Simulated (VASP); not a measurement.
La:

```
La
1.0
    -2.12383    2.12383    2.12383
     2.12383   -2.12383    2.12383
     2.12383    2.12383   -2.12383
La
1
Direct
  0.00000 0.00000 0.00000
```

This isn't the form of La at room conditions, which is double hcp.

Base run:

* Program: VASP 6.6.1
* Functional: BLYP
* Potentials or basis: VASP PAW PBE potentials, release 64 (La)
* Cutoff: 500 eV
* k mesh: 8 × 8 × 8
* Occupations: fermi-dirac, width 0.1 eV
* Spin: no spin polarisation

Its results: band gap on the k mesh zero (an odd number of electrons rules out a gap without spin polarisation); pressure 1.5 GPa.

Question: The run is repeated on the same cell with these changes: functional from BLYP to LDA; potentials or basis from VASP PAW PBE potentials, release 64 (La) to VASP PAW LDA potentials, release 64 (La). What comes out?

Answer: Band gap on the k mesh zero (an odd number of electrons rules out a gap without spin polarisation); pressure -3.8 GPa.

Caveats: spin-orbit coupling is left out, which moves the levels of the heavy elements; the PAW data sets were made with another functional, which shifts forces and pressure a little (at least some runs); the cell stands under tension (at least some runs).

Wall times: LDA single point, 15 s; BLYP single point, 30 s. They ran on one MPI rank of Intel Xeon 8481C. Launch command: `mpirun -np 1 vasp_std > vasp.out`. The times give a sense of scale, and aren't a controlled comparison. The hosts were shared with other jobs, which can slow a run.
